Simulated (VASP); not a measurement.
# GaN (R3m) in VASP: a series of runs

GaN is run at these levels: PBE; tasks: single point.

All numbers are computed with VASP 6.6.1; they aren't measurements. Logs are shortened: lines on timing, memory, paths and dates and some standing lists are left out, and cuts for length are marked.

### Step 1. The cell of the first run

The structure is trigonal, space group R3m (No. 160). Conventional cell: a = 2.695 Å, b = 2.695 Å, c = 11.222 Å, α = 90.00°, β = 90.00°, γ = 120.00°. Ga (site symmetry 3m) has 3 N at 1.82 Å within 2.4 Å. N (site symmetry 3m) has 3 Ga at 1.82 Å within 2.4 Å.

### Step 2. Single point, PBE

INCAR reads:

```
SYSTEM = GaN
PREC = Accurate
ENCUT = 520
EDIFF = 1E-6
ISMEAR = 0
SIGMA = 0.05
LREAL = .False.
LASPH = .True.
NELM = 60
ALGO = Normal
ISIF = 2
LWAVE = .False.
LCHARG = .False.
GGA = PE
NBANDS = 16
```

KPOINTS reads:

```
Automatic mesh
0
Gamma
  12 12 12
  0 0 0
```

POSCAR reads:

```
GaN
1.0
    0.8892553337      2.7948024773      2.7948024773
    2.7948024773      0.8892553337      2.7948024773
    2.7948024773      2.7948024773      0.8892553337
Ga N
1 1
Direct
    0.0000000000      0.0000000000      0.0000000000
    0.7500000000      0.7500000000      0.7500000000
```

Potentials or basis: VASP PAW PBE potentials, release 64 (Ga_d, N).

Launch:

```console
$ cat potpaw_PBE.64/Ga_d/POTCAR potpaw_PBE.64/N/POTCAR > POTCAR
$ mpirun -np 1 vasp_std > vasp.out
```

OUTCAR:

```text
SYSTEM = GaN
   PREC = Accurate
   ENCUT = 520
   EDIFF = 1E-6
   ISMEAR = 0
   LREAL = .False.
   LASPH = .True.
   NELM = 60
   ISIF = 2
   GGA = PE

 ion  position               nearest neighbor table
   1  0.000  0.000  0.000-   2 1.82   2 1.82   2 1.82
   2  0.750  0.750  0.750-   1 1.82   1 1.82   1 1.82

  LATTYP: Found a trigonal (rhomboedric) cell.
 ALAT       =     4.0512487979
 COS(alpha) =     0.7787610620

  Lattice vectors:

 A1 = (   0.8892553337,   2.7948024773,   2.7948024773)
 A2 = (   2.7948024773,   0.8892553337,   2.7948024773)
 A3 = (   2.7948024773,   2.7948024773,   0.8892553337)

Analysis of symmetry for initial positions (statically):
=====================================================================
 Subroutine PRICEL returns:
 Original cell was already a primitive cell.

 Routine SETGRP: Setting up the symmetry group for a
 trigonal (rhombohedral) supercell.

 Subroutine GETGRP returns: Found  6 space group operations
 (whereof  6 operations were pure point group operations)
 out of a pool of 12 trial point group operations.

The static configuration has the point symmetry C_3v.

Analysis of symmetry for dynamics (positions and initial velocities):
=====================================================================
 Subroutine PRICEL returns:
 Original cell was already a primitive cell.

 Routine SETGRP: Setting up the symmetry group for a
 trigonal (rhombohedral) supercell.

 Subroutine GETGRP returns: Found  6 space group operations
 (whereof  6 operations were pure point group operations)
 out of a pool of 12 trial point group operations.

The dynamic configuration has the point symmetry C_3v.

 Subroutine INISYM returns: Found  6 space group operations
 (whereof  6 operations are pure point group operations),
 and found     1 'primitive' translations

----------------------------------------------------------------------------------------

                                     Primitive cell

  volume of cell :      23.5255

  direct lattice vectors                    reciprocal lattice vectors
     0.889255334  2.794802477  2.794802477    -0.298406394  0.226377264  0.226377264
     2.794802477  0.889255334  2.794802477     0.226377264 -0.298406394  0.226377264
     2.794802477  2.794802477  0.889255334     0.226377264  0.226377264 -0.298406394

  length of vectors
     4.051248798  4.051248798  4.051248798     0.437652496  0.437652496  0.437652496

  position of ions in fractional coordinates (direct lattice)
     0.000000000  0.000000000  0.000000000
     0.750000000  0.750000000  0.750000000

  ion indices of the primitive-cell ions
   primitive index   ion index
                 1           1
                 2           2

----------------------------------------------------------------------------------------

 KPOINTS: Automatic mesh

Automatic generation of k-mesh.
 Grid dimensions read from file:
 generate k-points for:   12   12   12

 Generating k-lattice:

  Cartesian coordinates                     Fractional coordinates (reciprocal lattice)
    -0.024867199  0.018864772  0.018864772     0.083333333  0.000000000  0.000000000
     0.018864772 -0.024867199  0.018864772     0.000000000  0.083333333  0.000000000
     0.018864772  0.018864772 -0.024867199     0.000000000  0.000000000  0.083333333

  Length of vectors
     0.036471041  0.036471041  0.036471041

  Shift w.r.t. Gamma in fractional coordinates (k-lattice)
     0.000000000  0.000000000  0.000000000

 Subroutine IBZKPT returns following result:
 ===========================================

 Found    189 irreducible k-points:

 Following reciprocal coordinates:
            Coordinates               Weight
  0.000000  0.000000  0.000000      1.000000
  0.083333  0.000000  0.000000      6.000000
  0.166667  0.000000  0.000000      6.000000
  0.250000  0.000000  0.000000      6.000000
  0.333333 -0.000000 -0.000000      6.000000
  0.416667  0.000000  0.000000      6.000000
[... 16 lines left out ...]
  0.500000  0.166667  0.000000     12.000000
 -0.416667  0.166667  0.000000     12.000000
 [... further k-points ...]
   k-points           NKPTS =    189   k-points in BZ     NKDIM =    189   number of bands    NBANDS=     16
   number of dos      NEDOS =    301   number of ions     NIONS =      2
   total plane-waves  NPLWV =  27000
   dimension x,y,z NGX =    30 NGY =   30 NGZ =   30
   dimension x,y,z NGXF=    60 NGYF=   60 NGZF=   60
   ions per type =               1   1
   NGX,Y,Z   is equivalent  to a cutoff of  12.31, 12.31, 12.31 a.u.
   NGXF,Y,Z  is equivalent  to a cutoff of  24.62, 24.62, 24.62 a.u.
 SYSTEM =  GaN
   PREC   = accura    normal or accurate (medium, high low for compatibility)
   ISTART =      0    job   : 0-new  1-cont  2-samecut
   ICHARG =      2    charge: 1-file 2-atom 10-const
   ISPIN  =      1    spin polarized calculation?
   LNONCOLLINEAR =      F non collinear calculations
   LSORBIT =      F    spin-orbit coupling
   LASPH  =      T    aspherical Exc in radial PAW
   ENCUT  =  520.0 eV  38.22 Ry    6.18 a.u.   7.53  7.53  7.53*2*pi/ulx,y,z
   NELM   =     60;   NELMIN=  2; NELMDL= -5     # of ELM steps
   EDIFF  = 0.1E-05   stopping-criterion for ELM
   LREAL  =      F    real-space projection
   EDIFFG = 0.1E-04   stopping-criterion for IOM
   NSW    =      0    number of steps for IOM
   IBRION =     -1    ionic relax: 0-MD 1-quasi-New 2-CG
   NFREE  =      0    steps in history (QN), initial steepest desc. (CG)
   ISIF   =      2    stress and relaxation
   ISYM   =      2    0-nonsym 1-usesym 2-fastsym
   POTIM  = 0.5000    time-step for ionic-motion
   TEBEG  =    0.0;   TEEND  =   0.0 temperature during run
   PSTRESS=    0.0 pullay stress
   NELECT =      18.0000    total number of electrons
   NUPDOWN=      -1.0000    fix difference up-down
   EMIN   =  10.00;   EMAX   =-10.00  energy-range for DOS
   EFERMI =   0.00;   METHOD = LEGACY
   ISMEAR =     0;   SIGMA  =   0.05  broadening in eV -4-tet -1-fermi 0-gaus
   EFERMI_NEDOS =   21; number of points for ismear=-14 and -15
   IALGO  =     38    algorithm
   IMIX   =      4    mixing-type and parameters
     AMIX     =   0.40;   BMIX     =  1.00
     AMIX_MAG =   1.60;   BMIX_MAG =  1.00
  volume/ion in A,a.u.               =      11.76        79.38
  Fermi-wavevector in a.u.,A,eV,Ry     =   1.497337  2.829557 30.504523  2.242019
  Thomas-Fermi vector in A             =   2.609238
   LORBIT       =      0    0 simple, 1 ext, 2 COOP (PROOUT), +10 PAW based schemes
   GGA     = PE    functional components
   LHFCALC =     F    Hartree Fock is set to
   AEXX    =    0.0000 exact exchange contribution
   IVDW    =     0    specifies the selected vdW correction
   LEPSILON=     F    determine dielectric tensor
   LRPA    =     F    only Hartree local field effects (RPA)
 non-spin polarized calculation
 Gauss-broadening in eV      SIGMA  =   0.05
  energy-cutoff  :      520.00
  volume of cell :       23.53
 maximum number of plane-waves:       646
   NGX = 15   NGY = 15   NGZ = 15

 number of electron      17.9999999 magnetization

 Free energy of the ion-electron system (eV)
  ---------------------------------------------------
  ext. energy  EPLUGINS =         0.00000000
  ---------------------------------------------------
  free energy    TOTEN  =        -8.80755235 eV

  energy without entropy =       -8.80577830  energy(sigma->0) =       -8.80666532

 E-fermi :   5.7432     XC(G=0): -11.4406

 val. band max:        5.7421377621   @ k =   0.5000   0.4167   0.3333
 cond. band min:       5.7487226483   @ k =  -0.1667   0.1667   0.1667
 fundamental gap:      0.0065848862
 Fermi energy:         5.7432216687

 k-point     1 :       0.0000    0.0000    0.0000
  band No.  band energies     occupation
      1     -12.0408      2.00000
      2      -9.0957      2.00000
      3      -9.0957      2.00000
      4      -8.9254      2.00000
      5      -8.6521      2.00000
      6      -8.6521      2.00000
[... 8 lines left out ...]
     15      26.8589      0.00000
     16      26.8589      0.00000

 k-point     2 :       0.0833    0.0000    0.0000
  band No.  band energies     occupation
      1     -11.9340      2.00000
      2      -9.0998      2.00000
      3      -9.0664      2.00000
      4      -8.9010      2.00000
      5      -8.6549      2.00000
      6      -8.6494      2.00000
[... 8 lines left out ...]
     15      25.4251      0.00000
     16      26.4897      0.00000

 k-point     3 :       0.1667    0.0000    0.0000
  band No.  band energies     occupation
      1     -11.6544      2.00000
      2      -9.0808      2.00000
      3      -8.9914      2.00000
      4      -8.8617      2.00000
      5      -8.6562      2.00000
      6      -8.5940      2.00000
[... 8 lines left out ...]
     15      23.5529      0.00000
     16      25.9018      0.00000

 k-point     4 :       0.2500    0.0000    0.0000
  band No.  band energies     occupation
      1     -11.3264      2.00000
      2      -9.0468      2.00000
      3      -8.9125      2.00000
      4      -8.8087      2.00000
      5      -8.6306      2.00000
      6      -8.3524      2.00000
[... 8 lines left out ...]
     15      22.5964      0.00000
     16      24.6755      0.00000
[... 324 lines left out ...]
 k-point    22 :       0.4167    0.1667    0.0000
  band No.  band energies     occupation
      1     -11.0046      2.00000
      2      -9.0106      2.00000
      3      -8.9142      2.00000
      4      -8.7710      2.00000
      5      -8.5713      2.00000
      6      -7.3566      2.00000
[... 8 lines left out ...]
     15      22.0150      0.00000
     16      25.7238      0.00000

 k-point    23 :       0.5000    0.1667    0.0000
  band No.  band energies     occupation
      1     -10.9271      2.00000
      2      -9.0407      2.00000
      3      -8.9206      2.00000
      4      -8.6783      2.00000
      5      -8.5550      2.00000
      6      -6.5567      2.00000
[... 8 lines left out ...]
     15      22.6942      0.00000
     16      25.7014      0.00000

 k-point    24 :      -0.4167    0.1667    0.0000
  band No.  band energies     occupation
      1     -10.9070      2.00000
      2      -9.0502      2.00000
      3      -8.9305      2.00000
      4      -8.6149      2.00000
      5      -8.5751      2.00000
      6      -6.1705      2.00000
[... 8 lines left out ...]
     15      23.0479      0.00000
     16      25.7185      0.00000

 [... further k-points ...]
[... 5 lines left out ...]
  --------------------------------------------------------------------------------------
  -------------------------------------------------------------------------------------
  Total        6.6476841      6.6476841      6.6476841     -4.5735648     -4.5735648     -4.5735648
  in kB      452.7338274    452.7338274    452.7338274   -311.4780219   -311.4780219   -311.4780219
  external PRESSURE =     452.7338274 kB  Pullay stress =       0.0000000 kB

 VOLUME and BASIS-vectors are now :
 -----------------------------------------------------------------------------
  energy-cutoff  :      520.00
  volume of cell :       23.53
      direct lattice vectors                 reciprocal lattice vectors
     0.889255334  2.794802477  2.794802477    -0.298406394  0.226377264  0.226377264
     2.794802477  0.889255334  2.794802477     0.226377264 -0.298406394  0.226377264
     2.794802477  2.794802477  0.889255334     0.226377264  0.226377264 -0.298406394

 POSITION                                       TOTAL-FORCE (eV/Angst)
 -----------------------------------------------------------------------------------
      0.00000      0.00000      0.00000        -0.457987     -0.457987     -0.457987
      4.85915      4.85915      4.85915         0.457987      0.457987      0.457987
 -----------------------------------------------------------------------------------
    total drift:                               -0.000461     -0.000461     -0.000461

  FREE ENERGIE OF THE ION-ELECTRON SYSTEM (eV)
  ---------------------------------------------------
  free  energy   TOTEN  =        -8.8075523478 eV

  energy  without entropy=       -8.8057782987  energy(sigma->0) =       -8.80666532
```

It took 2.6 min on 1 thread of Intel Xeon Platinum 8259CL at 2.50GHz (Skylake/Cascade Lake), shared host; peak memory 0.22 GiB.

What came out:

```yaml
Free_energy: -8.8076 eV
Pressure: 45.3 GPa
Largest_force: 0.793 eV/Å
Band_gap_on_the_k_mesh: zero (band 9 reaches 6.26 eV, above the bottom of band 10 at 5.23 eV)
```

Forces on the atoms (eV/Å):
```
Ga  -0.458 -0.458 -0.458
N    0.458  0.458  0.458
```

### Step 3. Single point, PBE

INCAR reads:

```
PREC = Accurate
ENCUT = 520
EDIFF = 1E-6
ISMEAR = 0
SIGMA = 0.05
LREAL = False
LASPH = True
NELM = 80
ALGO = Normal
ISIF = 2
LWAVE = False
LCHARG = True
GGA = PE
LELF = True
LVHAR = True
NBANDS = 16
```

KPOINTS reads:

```
Automatic mesh
0
Gamma
  12 12 12
```

POSCAR reads:

```
GaN
1.0
    0.1182206876      2.3348585802      2.3348585802
    2.3348585802      0.1182206876      2.3348585802
    2.3348585802      2.3348585802      0.1182206876
Ga N
1 1
Direct
    0.0000000000      0.0000000000      0.0000000000
    0.7500000000      0.7500000000      0.7500000000
```

Potentials or basis: VASP PAW PBE potentials, release 64 (Ga_d, N).

Launch:

```console
$ cat potpaw_PBE.64/Ga_d/POTCAR potpaw_PBE.64/N/POTCAR > POTCAR
$ mpirun -np 1 vasp_std > vasp.out
```

OUTCAR:

```text
PREC = Accurate
   ENCUT = 520
   EDIFF = 1E-6
   ISMEAR = 0
   LREAL = False
   LASPH = True
   NELM = 80
   ISIF = 2
   GGA = PE

 ion  position               nearest neighbor table
   1  0.000  0.000  0.000-   2 1.94   2 1.94   2 1.94   2 2.07
   2  0.750  0.750  0.750-   1 1.94   1 1.94   1 1.94   1 2.07

  LATTYP: Found a trigonal (rhomboedric) cell.
 ALAT       =     3.3041043128
 COS(alpha) =     0.5499279885

  Lattice vectors:

 A1 = (   0.1182206876,   2.3348585802,   2.3348585802)
 A2 = (   2.3348585802,   0.1182206876,   2.3348585802)
 A3 = (   2.3348585802,   2.3348585802,   0.1182206876)

Analysis of symmetry for initial positions (statically):
=====================================================================
 Subroutine PRICEL returns:
 Original cell was already a primitive cell.

 Routine SETGRP: Setting up the symmetry group for a
 trigonal (rhombohedral) supercell.

 Subroutine GETGRP returns: Found  6 space group operations
 (whereof  6 operations were pure point group operations)
 out of a pool of 12 trial point group operations.
[... 157 lines left out ...]
  ---------------------------------------------------
  ext. energy  EPLUGINS =         0.00000000
  ---------------------------------------------------
  free energy    TOTEN  =       -12.05639074 eV

  energy without entropy =      -12.05639074  energy(sigma->0) =      -12.05639074

 E-fermi :   5.3690     XC(G=0): -11.5190

 val. band max:        5.1000811610   @ k =   0.0000   0.0000   0.0000
 cond. band min:       6.3877212043   @ k =   0.0000   0.0000   0.0000
 fundamental gap:      1.2876400433
 Fermi energy:         5.3690159259

 k-point     1 :       0.0000    0.0000    0.0000
  band No.  band energies     occupation
      1     -10.7527      2.00000
      2      -8.4533      2.00000
      3      -8.4533      2.00000
      4      -8.4328      2.00000
      5      -8.1532      2.00000
      6      -8.1532      2.00000
[... 433 lines left out ...]
      3      -8.3149      2.00000
      4      -8.1436      2.00000
      5      -8.1243      2.00000
      6      -6.6138      2.00000
[... 8 lines left out ...]
     15      22.9578      0.00000
     16      24.7719      0.00000

 [... further k-points ...]
[... 5 lines left out ...]
  --------------------------------------------------------------------------------------
  -------------------------------------------------------------------------------------
  Total        0.2303707      0.2303707      0.2303707     -1.2362216     -1.2362216     -1.2362216
  in kB       15.6891672     15.6891672     15.6891672    -84.1916238    -84.1916238    -84.1916238
  external PRESSURE =      15.6891672 kB  Pullay stress =       0.0000000 kB

 VOLUME and BASIS-vectors are now :
 -----------------------------------------------------------------------------
  energy-cutoff  :      520.00
  volume of cell :       23.53
      direct lattice vectors                 reciprocal lattice vectors
     0.118220688  2.334858580  2.334858580    -0.231136389  0.219997286  0.219997286
     2.334858580  0.118220688  2.334858580     0.219997286 -0.231136389  0.219997286
     2.334858580  2.334858580  0.118220688     0.219997286  0.219997286 -0.231136389

 POSITION                                       TOTAL-FORCE (eV/Angst)
 -----------------------------------------------------------------------------------
      0.00000      0.00000      0.00000        -0.234169     -0.234169     -0.234169
      3.59095      3.59095      3.59095         0.234169      0.234169      0.234169
 -----------------------------------------------------------------------------------
    total drift:                               -0.000038     -0.000038     -0.000038

  FREE ENERGIE OF THE ION-ELECTRON SYSTEM (eV)
  ---------------------------------------------------
  free  energy   TOTEN  =       -12.0563907436 eV

  energy  without entropy=      -12.0563907436  energy(sigma->0) =      -12.05639074
```

OSZICAR:

```text
N       E                     dE             d eps       ncg     rms          rms(c)
DAV:   1     0.818840196377E+02    0.81884E+02   -0.93917E+03  6824   0.201E+03
DAV:   2    -0.818899936845E+01   -0.90073E+02   -0.84132E+02  6976   0.331E+02
DAV:   3    -0.139778170157E+02   -0.57888E+01   -0.57661E+01  6984   0.703E+01
DAV:   4    -0.140441417621E+02   -0.66325E-01   -0.66318E-01  7848   0.812E+00
DAV:   5    -0.140450025302E+02   -0.86077E-03   -0.86076E-03  7080   0.825E-01    0.767E+00
DAV:   6    -0.120606190393E+02    0.19844E+01   -0.50215E+00  9112   0.394E+01    0.270E+00
DAV:   7    -0.120648139390E+02   -0.41949E-02   -0.31200E-01  6656   0.679E+00    0.177E+00
DAV:   8    -0.120604343203E+02    0.43796E-02   -0.65221E-02  6896   0.320E+00    0.810E-01
DAV:   9    -0.120560704176E+02    0.43639E-02   -0.13806E-02  9104   0.255E+00    0.223E-01
DAV:  10    -0.120564718712E+02   -0.40145E-03   -0.14215E-03  6688   0.468E-01    0.114E-01
DAV:  11    -0.120563863667E+02    0.85504E-04   -0.22303E-04  8832   0.236E-01    0.839E-03
DAV:  12    -0.120563908184E+02   -0.44517E-05   -0.24358E-05  7016   0.464E-02    0.519E-03
DAV:  13    -0.120563907436E+02    0.74765E-07   -0.53517E-07  5248   0.145E-02
   1 F= -.12056391E+02 E0= -.12056391E+02  d E =-.890394E-17
```

Run time: 96 s. Hardware: 1 thread of Intel Xeon Platinum 8259CL at 2.50GHz (Skylake/Cascade Lake), shared host; peak memory 0.21 GiB.

Results:

```yaml
Free_energy: -12.0564 eV
Pressure: 1.6 GPa
Largest_force: 0.406 eV/Å
Band_gap_on_the_k_mesh: 1.29 eV, direct
```

Forces on the atoms (eV/Å):
```
Ga  -0.234 -0.234 -0.234
N    0.234  0.234  0.234
```

Stress tensor (GPa, compression positive):
```
 1.57 -8.42 -8.42
-8.42  1.57 -8.42
-8.42 -8.42  1.57
```
